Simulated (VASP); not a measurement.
# AlNi (Pm-3m) in VASP: further runs

The runs below take AlNi through single point, relaxation of cell and atoms, with PBE.

Everything below comes from runs of VASP 6.6.1. Logs are shortened: lines on timing, memory, paths and dates and some standing lists are left out, and cuts for length are marked.

## (1) The cell of the first run

The structure is cubic, space group Pm-3m (No. 221). Conventional cell: a = 2.893 Å, b = 2.893 Å, c = 2.893 Å, α = 90.00°, β = 90.00°, γ = 90.00°. Al (site symmetry m-3m) has 8 Ni at 2.51 Å and 6 Al at 2.89 Å within 3.3 Å. Within 3.3 Å of Ni (site symmetry m-3m) lie 8 Al at 2.51 Å and 6 Ni at 2.89 Å.

## (2) Single point, PBE

File INCAR:

```
ALGO = Normal
EDIFF = 1E-7
ENCUT = 520
GGA = PE
ISIF = 2
ISMEAR = 1
LASPH = T
LCHARG = T
LELF = T
LREAL = F
LVHAR = T
LWAVE = F
NBANDS = 14
NELM = 100
PREC = Accurate
SIGMA = 0.1
```

File KPOINTS:

```
k-points
0
Gamma
  16 16 16
```

File POSCAR:

```
AlNi
1.0
    2.8927855322      0.0000000000      0.0000000000
    0.0000000000      2.8927855322      0.0000000000
    0.0000000000      0.0000000000      2.8927855322
Al Ni
1 1
Direct
    0.0000000000      0.0000000000      0.0000000000
    0.5000000000      0.5000000000      0.5000000000
```

Potentials or basis: VASP PAW PBE potentials, release 64 (Al, Ni).

Launch:

```sh
cat potpaw_PBE.64/Al/POTCAR potpaw_PBE.64/Ni/POTCAR > POTCAR
mpirun -np 1 vasp_std > vasp.out
```

OUTCAR:

```text
EDIFF = 1E-7
   ENCUT = 520
   GGA = PE
   ISIF = 2
   ISMEAR = 1
   LASPH = T
   LREAL = F
   NELM = 100
   PREC = Accurate

 ion  position               nearest neighbor table
   1  0.000  0.000  0.000-   2 2.51   2 2.51   2 2.51   2 2.51   2 2.51   2 2.51   2 2.51   2 2.51

   2  0.500  0.500  0.500-   1 2.51   1 2.51   1 2.51   1 2.51   1 2.51   1 2.51   1 2.51   1 2.51

  LATTYP: Found a simple cubic cell.
 ALAT       =     2.8927855322

  Lattice vectors:

 A1 = (   2.8927855322,   0.0000000000,   0.0000000000)
 A2 = (   0.0000000000,   2.8927855322,   0.0000000000)
 A3 = (   0.0000000000,   0.0000000000,   2.8927855322)

Analysis of symmetry for initial positions (statically):
=====================================================================
 Subroutine PRICEL returns:
 Original cell was already a primitive cell.

 Routine SETGRP: Setting up the symmetry group for a
 simple cubic supercell.

 Subroutine GETGRP returns: Found 48 space group operations
 (whereof 48 operations were pure point group operations)
 out of a pool of 48 trial point group operations.

The static configuration has the point symmetry O_h .

Analysis of symmetry for dynamics (positions and initial velocities):
=====================================================================
 Subroutine PRICEL returns:
 Original cell was already a primitive cell.

 Routine SETGRP: Setting up the symmetry group for a
 simple cubic supercell.

 Subroutine GETGRP returns: Found 48 space group operations
 (whereof 48 operations were pure point group operations)
 out of a pool of 48 trial point group operations.

The dynamic configuration has the point symmetry O_h .

 Subroutine INISYM returns: Found 48 space group operations
 (whereof 48 operations are pure point group operations),
 and found     1 'primitive' translations

----------------------------------------------------------------------------------------

                                     Primitive cell

  volume of cell :      24.2074

  direct lattice vectors                    reciprocal lattice vectors
     2.892785532  0.000000000  0.000000000     0.345687570  0.000000000  0.000000000
     0.000000000  2.892785532  0.000000000     0.000000000  0.345687570  0.000000000
     0.000000000  0.000000000  2.892785532     0.000000000  0.000000000  0.345687570

  length of vectors
     2.892785532  2.892785532  2.892785532     0.345687570  0.345687570  0.345687570

  position of ions in fractional coordinates (direct lattice)
     0.000000000  0.000000000  0.000000000
     0.500000000  0.500000000  0.500000000

  ion indices of the primitive-cell ions
[... 89 lines left out ...]
   EFERMI =   0.00;   METHOD = LEGACY
   ISMEAR =     1;   SIGMA  =   0.10  broadening in eV -4-tet -1-fermi 0-gaus
   EFERMI_NEDOS =   21; number of points for ismear=-14 and -15
   IALGO  =     38    algorithm
   IMIX   =      4    mixing-type and parameters
     AMIX     =   0.40;   BMIX     =  1.00
     AMIX_MAG =   1.60;   BMIX_MAG =  1.00
  volume/ion in A,a.u.               =      12.10        81.68
  Fermi-wavevector in a.u.,A,eV,Ry     =   1.330678  2.514617 24.091897  1.770704
  Thomas-Fermi vector in A             =   2.459747
   LORBIT       =      0    0 simple, 1 ext, 2 COOP (PROOUT), +10 PAW based schemes
   GGA     = PE    functional components
   LHFCALC =     F    Hartree Fock is set to
   AEXX    =    0.0000 exact exchange contribution
   IVDW    =     0    specifies the selected vdW correction
   LEPSILON=     F    determine dielectric tensor
   LRPA    =     F    only Hartree local field effects (RPA)
 non-spin polarized calculation
 Methfessel and Paxton  Order N= 1 SIGMA  =   0.10
  energy-cutoff  :      520.00
  volume of cell :       24.21
 maximum number of plane-waves:       672
 NGX is ok and might be reduce to    24
   NGX = 11   NGY = 11   NGZ = 11

 number of electron      13.0000013 magnetization

 Free energy of the ion-electron system (eV)
  ---------------------------------------------------
  ext. energy  EPLUGINS =         0.00000000
  ---------------------------------------------------
  free energy    TOTEN  =       -10.53922574 eV

  energy without entropy =      -10.53885493  energy(sigma->0) =      -10.53910214

 E-fermi :   9.8709     XC(G=0): -11.9893

 val. band max:        9.8695909457   @ k =   0.3750   0.3125   0.1250
 cond. band min:       9.8766734248   @ k =   0.3750   0.1875   0.1875
 fundamental gap:      0.0070824791
 Fermi energy:         9.8709067115

 k-point     1 :       0.0000    0.0000    0.0000
  band No.  band energies     occupation
      1      -1.1837      2.00000
      2       6.7010      2.00000
      3       6.7010      2.00000
      4       8.3534      2.00000
      5       8.3534      2.00000
      6       8.3534      2.00000
      7      15.3128      0.00000
      8      15.3128      0.00000
      9      15.3128      0.00000
     10      17.9510      0.00000
     11      17.9510      0.00000
     12      23.3888      0.00000
     13      30.6496      0.00000
     14      30.6496      0.00000
[... 377 lines left out ...]
      1       3.1659      2.00000
      2       3.4393      2.00000
      3       7.2241      2.00000
      4       7.5930      2.00000
      5       7.6857      2.00000
      6       8.3423      2.00000
      7       9.2254      2.00000
      8      16.7517      0.00000
      9      17.7263      0.00000
     10      20.2592      0.00000
     11      20.7466      0.00000
     12      21.0046      0.00000
     13      25.1111      0.00000
     14      25.7027      0.00000

 [... further k-points ...]

------------------------ aborting loop because EDIFF is reached ----------------------------------------

  FORCE on cell =-STRESS in cart. coord.  units (eV):
  Direction    XX          YY          ZZ          XY          YZ          ZX
  --------------------------------------------------------------------------------------
  -------------------------------------------------------------------------------------
  Total        0.0032872      0.0032872      0.0032872     -0.0000000     -0.0000000     -0.0000000
  in kB        0.2175616      0.2175616      0.2175616     -0.0000000     -0.0000000     -0.0000000
  external PRESSURE =       0.2175616 kB  Pullay stress =       0.0000000 kB

 VOLUME and BASIS-vectors are now :
 -----------------------------------------------------------------------------
  energy-cutoff  :      520.00
  volume of cell :       24.21
      direct lattice vectors                 reciprocal lattice vectors
     2.892785532  0.000000000  0.000000000     0.345687570  0.000000000  0.000000000
     0.000000000  2.892785532  0.000000000     0.000000000  0.345687570  0.000000000
     0.000000000  0.000000000  2.892785532     0.000000000  0.000000000  0.345687570

 POSITION                                       TOTAL-FORCE (eV/Angst)
 -----------------------------------------------------------------------------------
      0.00000      0.00000      0.00000         0.000000      0.000000      0.000000
      1.44639      1.44639      1.44639         0.000000      0.000000      0.000000
 -----------------------------------------------------------------------------------
    total drift:                                0.000000      0.000000     -0.000000

  FREE ENERGIE OF THE ION-ELECTRON SYSTEM (eV)
  ---------------------------------------------------
  free  energy   TOTEN  =       -10.5392257386 eV

  energy  without entropy=      -10.5388549337  energy(sigma->0) =      -10.53910214
```

OSZICAR:

```text
N       E                     dE             d eps       ncg     rms          rms(c)
DAV:   1     0.394482535810E+02    0.39448E+02   -0.53411E+03  4708   0.960E+02
DAV:   2    -0.102929263758E+02   -0.49741E+02   -0.45021E+02  4932   0.177E+02
DAV:   3    -0.119325929075E+02   -0.16397E+01   -0.16259E+01  5834   0.359E+01
DAV:   4    -0.119540316341E+02   -0.21439E-01   -0.21432E-01  5616   0.373E+00
DAV:   5    -0.119546689736E+02   -0.63734E-03   -0.63733E-03  5854   0.700E-01    0.118E+01
DAV:   6    -0.138687701583E+02   -0.19141E+01   -0.45880E+01  5376   0.934E+01    0.157E+01
DAV:   7    -0.105656719254E+02    0.33031E+01   -0.13653E+01  5478   0.560E+01    0.101E+00
DAV:   8    -0.105527864142E+02    0.12886E-01   -0.29270E-01  5890   0.566E+00    0.976E-01
DAV:   9    -0.105395467935E+02    0.13240E-01   -0.45300E-02  5902   0.273E+00    0.188E-01
DAV:  10    -0.105392261040E+02    0.32069E-03   -0.16668E-03  6382   0.547E-01    0.663E-02
DAV:  11    -0.105392271046E+02   -0.10006E-05   -0.49350E-05  5678   0.540E-02    0.128E-02
DAV:  12    -0.105392261215E+02    0.98310E-06   -0.23557E-06  6522   0.209E-02    0.410E-03
DAV:  13    -0.105392257190E+02    0.40248E-06   -0.55899E-08  3776   0.249E-03    0.111E-03
DAV:  14    -0.105392257386E+02   -0.19574E-07   -0.48459E-08  3042   0.289E-03
   1 F= -.10539226E+02 E0= -.10539102E+02  d E =-.370805E-03
```

stdout:

```text
POSCAR found type information on POSCAR AlNi
 POSCAR found :  2 types and       2 ions
 scaLAPACK will be used
 LDA part: xc-table for (Slater+PW92), standard interpolation
 POSCAR, INCAR and KPOINTS ok, starting setup
 FFT: planning ... GRIDC
 FFT: planning ... GRID_SOFT
 FFT: planning ... GRID
 WAVECAR not read
 entering main loop
```

Run time: 20 s. Hardware: 1 thread of Intel Xeon Platinum 8488C (Sapphire Rapids), shared host; peak memory 0.18 GiB.

What came out:

| Quantity | Value |
| --- | --- |
| Free energy | -10.5392 eV |
| Pressure | 0.0 GPa |
| Band gap on the k mesh | zero (an odd number of electrons rules out a gap without spin polarisation) |

Spin polarisation is off, so any magnetic state and its effect on volume and gap are missing.

## (3) Relaxation of cell and atoms, PBE

This run uses another cell than the first one, of 11.96 Å³/atom.

File INCAR:

```
SYSTEM = AlNi
ALGO = Normal ; EDIFF = 1E-6
EDIFFG = -0.01 ; ENCUT = 600
GGA = PE ; IBRION = 2
ISIF = 3 ; ISMEAR = 1
LASPH = .TRUE. ; LCHARG = .FALSE.
LREAL = .FALSE. ; LWAVE = .FALSE.
NELM = 100 ; NSW = 80
PREC = Accurate ; SIGMA = 0.1
```

File KPOINTS:

```
k-points
0
G
  16 16 16
  0 0 0
```

File POSCAR:

```
AlNi
1.0
    2.8810000000      0.0000000000      0.0000000000
    0.0000000000      2.8810000000      0.0000000000
    0.0000000000      0.0000000000      2.8810000000
Al Ni
1 1
Direct
    0.0000000000      0.0000000000      0.0000000000
    0.5000000000      0.5000000000      0.5000000000
```

Potentials or basis: VASP PAW PBE potentials, release 64 (Al, Ni).

Launch:

```sh
cat potpaw_PBE.64/Al/POTCAR potpaw_PBE.64/Ni/POTCAR > POTCAR
mpirun -np 1 vasp_std > vasp.out
```

Run time: 30 s. Hardware: 1 thread of Intel Xeon Platinum 8488C (Sapphire Rapids), shared host; peak memory 0.18 GiB.

The run converged. Its results:

```
Free energy                           : -10.5389 eV
Relaxed volume                        : 12.10 Å³/atom
Relaxed cell                          : a = 2.893 Å, b = 2.893 Å, c = 2.893 Å, α = 90.00°, β = 90.00°, γ = 90.00°
Space group after relaxing (to 0.1 Å) : Pm-3m (No. 221)
Energy gained by relaxing             : 0.9 meV/atom
Ionic steps                           : 3
Pressure after relaxing               : 0.1 GPa
Band gap on the k mesh                : zero (an odd number of electrons rules out a gap without spin polarisation)
```

The path:
```tsv
step	energy change (eV)	largest force (eV/Å)	pressure (GPa)	volume (Å³)
1	0.0000	0.0000	1.99	23.91
2	-0.0008	0.0000	-1.45	24.43
3	-0.0018	0.0000	0.09	24.21
```

Final structure:
```
Al Ni
1.0
     2.89274    0.00000    0.00000
     0.00000    2.89274    0.00000
     0.00000    0.00000    2.89274
Al Ni
1 1
Direct
  0.00000 0.00000 0.00000
  0.50000 0.50000 0.50000
```

Levels at points of the mesh, in eV from the Fermi level:
```tsv
k point	band 4	band 5	band 6	band 7	band 8	band 9	band 10
(0.00, 0.00, 0.00)	-1.52	-1.52	-1.52	5.44	5.44	5.44	8.08
(0.50, 0.00, 0.00)	-2.21	-2.21	-1.43	-0.64	8.26	9.96	9.96
(0.50, 0.50, 0.00)	-2.86	-2.04	-2.04	-1.00	1.46	2.41	12.13
(0.50, 0.50, 0.50)	-0.97	-0.97	2.01	2.01	2.01	3.58	4.39
```
